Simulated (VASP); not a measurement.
BH11C20, 32 atoms in the cell. The cell holds a slab with vacuum, 32 atoms: a = 5.049 Å, b = 5.049 Å, c = 15.165 Å, α = 90.00°, β = 90.00°, γ = 90.00°. 

```yaml
Program: VASP 6.6.1
Task: single point
Functional: PBE
Potentials_or_basis: VASP PAW PBE potentials, release 64 (H, C, B)
Cutoff: 520 eV
k_mesh: 3 × 3 × 1
Occupations: gaussian, width 0.02 eV
Spin: no spin polarisation
Dipole_correction: no
Further_INCAR_settings: LREAL = Auto; ALGO = Normal; EDIFF = 1e-06; NBANDS = 69
```

Potentials or basis: VASP PAW PBE potentials, release 64 (H, C, B).

Launch:

```console
$ cat potpaw_PBE.64/H/POTCAR potpaw_PBE.64/C/POTCAR potpaw_PBE.64/B/POTCAR > POTCAR
$ mpirun -np 1 vasp_std > vasp.out
```

Hardware: 1 thread of Intel(R) Xeon(R) 6975P-C (Granite Rapids), on a shared host.

Task: Estimate the wall time of this run.

Result: It took 2.8 min on 1 thread of Intel(R) Xeon(R) 6975P-C (Granite Rapids), with other jobs on the host, peak memory 0.48 GiB. Counts: scf iterations 23, k points 5.
